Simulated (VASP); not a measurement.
# Sr (Fm-3m) in VASP: notebook

The runs below take Sr through single point, with PBE.

Everything below comes from runs of VASP 6.6.1. Logs are shortened: lines on timing, memory, paths and dates and some standing lists are left out, and cuts for length are marked.

### 1 The cell of the first run

The structure is cubic, space group Fm-3m (No. 225). The conventional cell has a = 6.271 Å, b = 6.271 Å, c = 6.271 Å, α = 90.00°, β = 90.00°, γ = 90.00°. Within 5.8 Å of Sr (site symmetry m-3m) lie 12 Sr at 4.43 Å.

### 2 Single point, PBE (61.64 Å³/atom)

File INCAR:

```
PREC     = Accurate       # precision mode
ENCUT    = 520            # plane-wave cutoff, eV
EDIFF    = 1E-6           # SCF threshold, eV
ISMEAR   = -1             # smearing method
SIGMA    = 0.1            # smearing width, eV
LREAL    = F              # projectors in reciprocal space
LASPH    = T              # aspherical terms in the spheres
NELM     = 60             # most SCF steps
ALGO     = Normal         # electronic algorithm
ISIF     = 2              # what is computed and relaxed
LWAVE    = F              # write WAVECAR
LCHARG   = T              # write CHGCAR
GGA      = PE             # functional
LELF     = T              # ELF
LVHAR    = T            
NBANDS   = 11             # bands
```

File KPOINTS:

```
Automatic mesh
0
Gamma
  15 15 15
```

File POSCAR:

```
Sr
1.0
    0.0000000000      3.1353697003      3.1353697003
    3.1353697003      0.0000000000      3.1353697003
    3.1353697003      3.1353697003      0.0000000000
Sr
1
Direct
    0.0000000000      0.0000000000      0.0000000000
```

Potentials or basis: VASP PAW PBE potentials, release 64 (Sr_sv).

Command:

```console
$ cat potpaw_PBE.64/Sr_sv/POTCAR > POTCAR
$ mpirun -np 1 vasp_std > vasp.out
```

OUTCAR:

```text
PREC = Accurate
   ENCUT = 520
   EDIFF = 1E-6
   ISMEAR = -1
   LREAL = F
   LASPH = T
   NELM = 60
   ISIF = 2
   GGA = PE

 ion  position               nearest neighbor table
   1  0.000  0.000  0.000-

  LATTYP: Found a face centered cubic cell.
 ALAT       =     6.2707394006

  Lattice vectors:

 A1 = (   0.0000000000,   3.1353697003,   3.1353697003)
 A2 = (   3.1353697003,   0.0000000000,   3.1353697003)
 A3 = (   3.1353697003,   3.1353697003,   0.0000000000)

Analysis of symmetry for initial positions (statically):
=====================================================================
 Subroutine PRICEL returns:
 Original cell was already a primitive cell.

 Routine SETGRP: Setting up the symmetry group for a
 face centered cubic supercell.

 Subroutine GETGRP returns: Found 48 space group operations
 (whereof 48 operations were pure point group operations)
 out of a pool of 48 trial point group operations.

The static configuration has the point symmetry O_h .

Analysis of symmetry for dynamics (positions and initial velocities):
=====================================================================
 Subroutine PRICEL returns:
 Original cell was already a primitive cell.

 Routine SETGRP: Setting up the symmetry group for a
 face centered cubic supercell.

 Subroutine GETGRP returns: Found 48 space group operations
 (whereof 48 operations were pure point group operations)
 out of a pool of 48 trial point group operations.

The dynamic configuration has the point symmetry O_h .

 Subroutine INISYM returns: Found 48 space group operations
 (whereof 48 operations are pure point group operations),
 and found     1 'primitive' translations

----------------------------------------------------------------------------------------

                                     Primitive cell

  volume of cell :      61.6448

  direct lattice vectors                    reciprocal lattice vectors
     0.000000000  3.135369700  3.135369700    -0.159470827  0.159470827  0.159470827
     3.135369700  0.000000000  3.135369700     0.159470827 -0.159470827  0.159470827
     3.135369700  3.135369700  0.000000000     0.159470827  0.159470827 -0.159470827

  length of vectors
     4.434082353  4.434082353  4.434082353     0.276211575  0.276211575  0.276211575

  position of ions in fractional coordinates (direct lattice)
     0.000000000  0.000000000  0.000000000

  ion indices of the primitive-cell ions
   primitive index   ion index
                 1           1

----------------------------------------------------------------------------------------

 KPOINTS: Automatic mesh

Automatic generation of k-mesh.
 Grid dimensions read from file:
 generate k-points for:   15   15   15

 Generating k-lattice:

  Cartesian coordinates                     Fractional coordinates (reciprocal lattice)
    -0.010631388  0.010631388  0.010631388     0.066666667  0.000000000  0.000000000
     0.010631388 -0.010631388  0.010631388     0.000000000  0.066666667  0.000000000
     0.010631388  0.010631388 -0.010631388     0.000000000  0.000000000  0.066666667

  Length of vectors
     0.018414105  0.018414105  0.018414105

  Shift w.r.t. Gamma in fractional coordinates (k-lattice)
     0.000000000  0.000000000  0.000000000

 Subroutine IBZKPT returns following result:
 ===========================================

 Found    120 irreducible k-points:

 Following reciprocal coordinates:
            Coordinates               Weight
  0.000000  0.000000  0.000000      1.000000
  0.066667  0.000000  0.000000      8.000000
  0.133333  0.000000  0.000000      8.000000
  0.200000  0.000000  0.000000      8.000000
  0.266667  0.000000  0.000000      8.000000
  0.333333  0.000000  0.000000      8.000000
[... 16 lines left out ...]
  0.133333  0.133333  0.000000      6.000000
  0.200000  0.133333  0.000000     24.000000
 [... further k-points ...]
   k-points           NKPTS =    120   k-points in BZ     NKDIM =    120   number of bands    NBANDS=     11
   number of dos      NEDOS =    301   number of ions     NIONS =      1
   total plane-waves  NPLWV =  46656
   dimension x,y,z NGX =    36 NGY =   36 NGZ =   36
   dimension x,y,z NGXF=    72 NGYF=   72 NGZF=   72
   ions per type =               1
   NGX,Y,Z   is equivalent  to a cutoff of  13.50, 13.50, 13.50 a.u.
   NGXF,Y,Z  is equivalent  to a cutoff of  26.99, 26.99, 26.99 a.u.
 SYSTEM =  unknown system
   PREC   = accura    normal or accurate (medium, high low for compatibility)
   ISTART =      0    job   : 0-new  1-cont  2-samecut
   ICHARG =      2    charge: 1-file 2-atom 10-const
   ISPIN  =      1    spin polarized calculation?
   LNONCOLLINEAR =      F non collinear calculations
   LSORBIT =      F    spin-orbit coupling
   LASPH  =      T    aspherical Exc in radial PAW
   ENCUT  =  520.0 eV  38.22 Ry    6.18 a.u.   8.24  8.24  8.24*2*pi/ulx,y,z
   NELM   =     60;   NELMIN=  2; NELMDL= -5     # of ELM steps
   EDIFF  = 0.1E-05   stopping-criterion for ELM
   LREAL  =      F    real-space projection
   EDIFFG = 0.1E-04   stopping-criterion for IOM
   NSW    =      0    number of steps for IOM
   IBRION =     -1    ionic relax: 0-MD 1-quasi-New 2-CG
   NFREE  =      0    steps in history (QN), initial steepest desc. (CG)
   ISIF   =      2    stress and relaxation
   ISYM   =      2    0-nonsym 1-usesym 2-fastsym
   POTIM  = 0.5000    time-step for ionic-motion
   TEBEG  =    0.0;   TEEND  =   0.0 temperature during run
   PSTRESS=    0.0 pullay stress
   NELECT =      10.0000    total number of electrons
   NUPDOWN=      -1.0000    fix difference up-down
   EMIN   =  10.00;   EMAX   =-10.00  energy-range for DOS
   EFERMI =   0.00;   METHOD = LEGACY
   ISMEAR =    -1;   SIGMA  =   0.10  broadening in eV -4-tet -1-fermi 0-gaus
   EFERMI_NEDOS =   21; number of points for ismear=-14 and -15
   IALGO  =     38    algorithm
   IMIX   =      4    mixing-type and parameters
     AMIX     =   0.40;   BMIX     =  1.00
     AMIX_MAG =   1.60;   BMIX_MAG =  1.00
  volume/ion in A,a.u.               =      61.64       416.00
  Fermi-wavevector in a.u.,A,eV,Ry     =   0.892845  1.687232 10.846186  0.797172
  Thomas-Fermi vector in A             =   2.014846
   LORBIT       =      0    0 simple, 1 ext, 2 COOP (PROOUT), +10 PAW based schemes
   GGA     = PE    functional components
   LHFCALC =     F    Hartree Fock is set to
   AEXX    =    0.0000 exact exchange contribution
   IVDW    =     0    specifies the selected vdW correction
   LEPSILON=     F    determine dielectric tensor
   LRPA    =     F    only Hartree local field effects (RPA)
 non-spin polarized calculation
  energy-cutoff  :      520.00
  volume of cell :       61.64
 maximum number of plane-waves:      1679
 NGX is ok and might be reduce to    36

 number of electron      10.0000000 magnetization

 Free energy of the ion-electron system (eV)
  ---------------------------------------------------
  ext. energy  EPLUGINS =         0.00000000
  ---------------------------------------------------
  free energy    TOTEN  =        -1.63506129 eV

  energy without entropy =       -1.59002190  energy(sigma->0) =       -1.61254159

 E-fermi :   1.1779     XC(G=0):  -7.0141

 val. band max:        1.1766252051   @ k =  -0.4000   0.3333   0.0000
 cond. band min:       1.1839721156   @ k =  -0.4000   0.2000   0.0667
 fundamental gap:      0.0073469104
 Fermi energy:         1.1778999438

 k-point     1 :       0.0000    0.0000    0.0000
  band No.  band energies     occupation
      1     -35.6377      2.00000
      2     -17.5394      2.00000
      3     -17.5394      2.00000
      4     -17.5394      2.00000
      5      -2.2572      2.00000
      6       3.4275      0.00000
      7       3.4275      0.00000
      8       3.4275      0.00000
      9       4.7215      0.00000
     10       4.7215      0.00000
     11       7.9699      0.00000

 k-point     2 :       0.0667    0.0000    0.0000
  band No.  band energies     occupation
      1     -35.6374      2.00000
      2     -17.5450      2.00000
      3     -17.5402      2.00000
      4     -17.5402      2.00000
      5      -2.1928      2.00000
      6       3.3250      0.00000
      7       3.4582      0.00000
      8       3.4582      0.00000
      9       4.6813      0.00000
     10       4.6813      0.00000
     11       8.1373      0.00000

 k-point     3 :       0.1333    0.0000    0.0000
  band No.  band energies     occupation
      1     -35.6364      2.00000
      2     -17.5610      2.00000
      3     -17.5424      2.00000
      4     -17.5424      2.00000
      5      -2.0027      2.00000
      6       3.0598      0.00000
      7       3.5315      0.00000
      8       3.5315      0.00000
      9       4.6004      0.00000
     10       4.6004      0.00000
     11       8.4811      0.00000

 k-point     4 :       0.2000    0.0000    0.0000
  band No.  band energies     occupation
      1     -35.6350      2.00000
      2     -17.5842      2.00000
      3     -17.5457      2.00000
      4     -17.5457      2.00000
      5      -1.6970      2.00000
      6       2.7095      0.00000
      7       3.5831      0.00000
      8       3.5831      0.00000
      9       4.5856      0.00000
     10       4.5856      0.00000
     11       7.9380      0.00000
[... 239 lines left out ...]
 k-point    22 :      -0.0667    0.0667    0.0000
  band No.  band energies     occupation
      1     -35.6368      2.00000
      2     -17.5529      2.00000
      3     -17.5436      2.00000
      4     -17.5405      2.00000
      5      -2.0865      2.00000
      6       3.1792      0.00000
      7       3.4854      0.00000
      8       3.5165      0.00000
      9       4.5374      0.00000
     10       4.7117      0.00000
     11       8.3941      0.00000

 k-point    23 :       0.1333    0.1333    0.0000
  band No.  band energies     occupation
      1     -35.6360      2.00000
      2     -17.5603      2.00000
      3     -17.5473      2.00000
      4     -17.5473      2.00000
      5      -1.9183      2.00000
      6       2.9871      0.00000
      7       3.5870      0.00000
      8       3.5870      0.00000
      9       4.1780      0.00000
     10       4.8508      0.00000
     11       8.7914      0.00000

 k-point    24 :       0.2000    0.1333    0.0000
  band No.  band energies     occupation
      1     -35.6349      2.00000
      2     -17.5755      2.00000
      3     -17.5513      2.00000
      4     -17.5502      2.00000
      5      -1.6933      2.00000
      6       2.7607      0.00000
      7       3.6188      0.00000
      8       3.6704      0.00000
      9       4.0163      0.00000
     10       4.9084      0.00000
     11       8.7393      0.00000

 [... further k-points ...]

------------------------ aborting loop because EDIFF is reached ----------------------------------------

  FORCE on cell =-STRESS in cart. coord.  units (eV):
  Direction    XX          YY          ZZ          XY          YZ          ZX
  --------------------------------------------------------------------------------------
  -------------------------------------------------------------------------------------
  Total       -0.4241300     -0.4241300     -0.4241300      0.0000000      0.0000000      0.0000000
  in kB      -11.0233422    -11.0233422    -11.0233422      0.0000000      0.0000000      0.0000000
  external PRESSURE =     -11.0233422 kB  Pullay stress =       0.0000000 kB

 VOLUME and BASIS-vectors are now :
 -----------------------------------------------------------------------------
  energy-cutoff  :      520.00
  volume of cell :       61.64
      direct lattice vectors                 reciprocal lattice vectors
     0.000000000  3.135369700  3.135369700    -0.159470827  0.159470827  0.159470827
     3.135369700  0.000000000  3.135369700     0.159470827 -0.159470827  0.159470827
     3.135369700  3.135369700  0.000000000     0.159470827  0.159470827 -0.159470827

 POSITION                                       TOTAL-FORCE (eV/Angst)
 -----------------------------------------------------------------------------------
      0.00000      0.00000      0.00000        -0.000000      0.000000     -0.000000
 -----------------------------------------------------------------------------------
    total drift:                               -0.000000      0.000000      0.000000

  FREE ENERGIE OF THE ION-ELECTRON SYSTEM (eV)
  ---------------------------------------------------
  free  energy   TOTEN  =        -1.6350612879 eV

  energy  without entropy=       -1.5900218979  energy(sigma->0) =       -1.61254159
```

Wall time 36 s (1 thread of Intel Xeon 8481C, shared host); peak memory 0.25 GiB.

What came out:

| Property | Result |
| --- | --- |
| Free energy | -1.6351 eV |
| Pressure | -1.1 GPa |
| Band gap on the k mesh | zero (bands 5 and 6 overlap by 0.16 eV) |

### 3 Single point, PBE, non-collinear spin, zero start, spin-orbit coupling

This run uses another cell than the first one, of 55.04 Å³/atom.

File INCAR:

```
PREC     = Accurate       # precision mode
ENCUT    = 520            # plane-wave cutoff, eV
EDIFF    = 1E-7           # SCF threshold, eV
ISMEAR   = -1             # smearing method
SIGMA    = 0.1            # smearing width, eV
LREAL    = F              # projectors in reciprocal space
LASPH    = T              # aspherical terms in the spheres
NELM     = 150            # most SCF steps
ALGO     = Normal         # electronic algorithm
ISIF     = 2              # what is computed and relaxed
LWAVE    = F              # write WAVECAR
LCHARG   = F              # write CHGCAR
LNONCOLLINEAR= T              # non-collinear magnetism
MAGMOM   = 0 0 0          # initial moments
LORBIT   = 11             # projections on sites
LSORBIT  = T              # spin-orbit coupling
GGA_COMPAT= F            
LORBMOM  = T            
GGA      = PE             # functional
NBANDS   = 21             # bands
```

File KPOINTS:

```
regular mesh
0
Gamma
  9 9 9
```

File POSCAR:

```
Sr
1.0
    0.0000000000      3.0191365063      3.0191365063
    3.0191365063      0.0000000000      3.0191365063
    3.0191365063      3.0191365063      0.0000000000
Sr
1
Direct
    0.0000000000      0.0000000000      0.0000000000
```

Potentials or basis: VASP PAW PBE potentials, release 64 (Sr_sv).

Command:

```console
$ cat potpaw_PBE.64/Sr_sv/POTCAR > POTCAR
$ mpirun -np 1 vasp_ncl > vasp.out
```

It took 52 s on 1 thread of Intel Xeon 8481C, shared host; peak memory 0.33 GiB.

The run converged. Its results:

* Free energy: -1.7456 eV
* Pressure: 0.0 GPa
* Net moment: 0.00 μB per cell
* Valence electrons inside the program's atomic spheres: Sr 7.93

Moments on the atoms (μB; x, y, z):
```
Sr  0.00 0.00 0.00
```
